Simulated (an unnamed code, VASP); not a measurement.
# One calculation of Si, two programs

```
Si
1.0
     0.00000    2.70104    2.70104
     2.70104    0.00000    2.70104
     2.70104    2.70104    0.00000
Si
2
Cartesian
  0.0000 0.0000 0.0000
  1.3505 1.3505 1.3505
```

Alike in both runs: task relaxation of cell and atoms; functional LDA; k mesh 10 × 10 × 10; occupations gaussian, width 0.02 eV; no spin polarisation.

|  | VASP | unnamed code |
| --- | --- | --- |
| version | VASP 6.6.1 | unnamed code |
| potentials or method | VASP PAW LDA potentials, release 64 (Si) | scalar-relativistic, plane waves, PAW |
| plane-wave cutoff (eV) | 500 | 420 |
| valence electrons in the cell | 8 | 8 |

```csv
,VASP,unnamed code,unnamed code less VASP
"gap on the k mesh at the Fermi level, each at its own relaxed structure (eV)",0.45,0.45,+0.001
relaxed volume (Å³/atom),19.71,19.71,-0.008
relaxed length of the cell vector where the two differ most in proportion (Å),3.820,3.820,-0.0005
```

LDA's correlation is that of Perdew and Zunger in VASP and of Perdew and Wang (1992) in the unnamed code.

Cost of the runs:

- unnamed code: 1.5 s of wall time on 4 threads of an Arm Neoverse N1, started by `dft run input.yaml --threads 4 --pin off --max-ram 8192MiB --backend cpu --events-out ev --progress --plain --runs-dir out`.

Each run was timed once on a host shared with other jobs, which can slow it. The unnamed code's time covers its whole relaxation, of 2 steps. The unnamed code was a development build.
